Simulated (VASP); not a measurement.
Write the native input for VASP 6.6.1 that does the following.

```
Task                   : relaxation of cell and atoms
Functional             : PBE
Potentials or basis    : VASP PAW PBE potentials, release 64 (Sr_sv, Pr_3, F), 4f in core
Cutoff                 : 600 eV
k mesh                 : 10 × 10 × 4
Occupations            : gaussian, width 0.1 eV
Spin                   : no spin polarisation
Dipole correction      : no
Further INCAR settings : ALGO = Normal; EDIFF = 1e-07; IBRION = 2; EDIFFG = -0.01; NSW = 100; ISIF = 3
```

The structure of Sr2PrF3 lies in POSCAR:

```
Sr2PrF3
1.0
    3.5940787943      0.0000000000      0.0000000000
    0.0000000000      3.5940787943      0.0000000000
    0.0000000000      0.0000000000     11.6933401027
Sr Pr F
2 1 3
Direct
    0.5000000000      0.5000000000      0.6954433095
    0.5000000000      0.5000000000      0.3045566905
    0.0000000000      0.0000000000      0.0000000000
    0.0000000000      0.0000000000      0.6896121594
    0.0000000000      0.0000000000      0.3103878406
    0.5000000000      0.5000000000      0.5000000000
```

The cell was generated, and may not be a known phase.

One way to write it, as run:

INCAR

```
SYSTEM = Sr2PrF3
PREC = Accurate
ENCUT = 600
EDIFF = 1E-7
ISMEAR = 0
SIGMA = 0.1
LREAL = .FALSE.
LASPH = .TRUE.
NELM = 200
ALGO = Normal
ISIF = 3
LWAVE = .FALSE.
LCHARG = .FALSE.
GGA = PE
IBRION = 2
NSW = 100
EDIFFG = -0.01
GGA_COMPAT = .FALSE.
NELMIN = 4
LMAXMIX = 6
```

KPOINTS

```
Automatic mesh
0
G
  10 10 4
  0 0 0
```

Potentials or basis: VASP PAW PBE potentials, release 64 (Sr_sv, Pr_3, F), 4f in core.

The run is started by

```bash
$ cat potpaw_PBE.64/Sr_sv/POTCAR potpaw_PBE.64/Pr_3/POTCAR potpaw_PBE.64/F/POTCAR > POTCAR
$ mpirun -np 1 vasp_std > vasp.out
```

It gave:

* Relaxed volume: 25.21 Å³/atom
* Relaxed cell: a = 3.609 Å, b = 3.609 Å, c = 11.611 Å, α = 90.00°, β = 90.00°, γ = 90.00°
* Space group after relaxing (to 0.1 Å): P4/mmm (No. 123)
* Energy gained by relaxing: 0.4 meV/atom
* Ionic steps: 11
* Pressure after relaxing: 0.0 GPa
* Largest force after relaxing: 0.006 eV/Å
* Band gap on the k mesh: zero (bands 26 and 27 overlap by 0.41 eV)

Caveat: spin-orbit coupling is left out, which moves the levels of the heavy elements; the 4f electrons are frozen in the core, so they carry no moment and show no levels; the run has no spin polarisation.

Run time: 42 min on 1 thread of Intel(R) Xeon(R) Platinum 8488C (Sapphire Rapids) (shared host), peak memory 0.57 GiB.
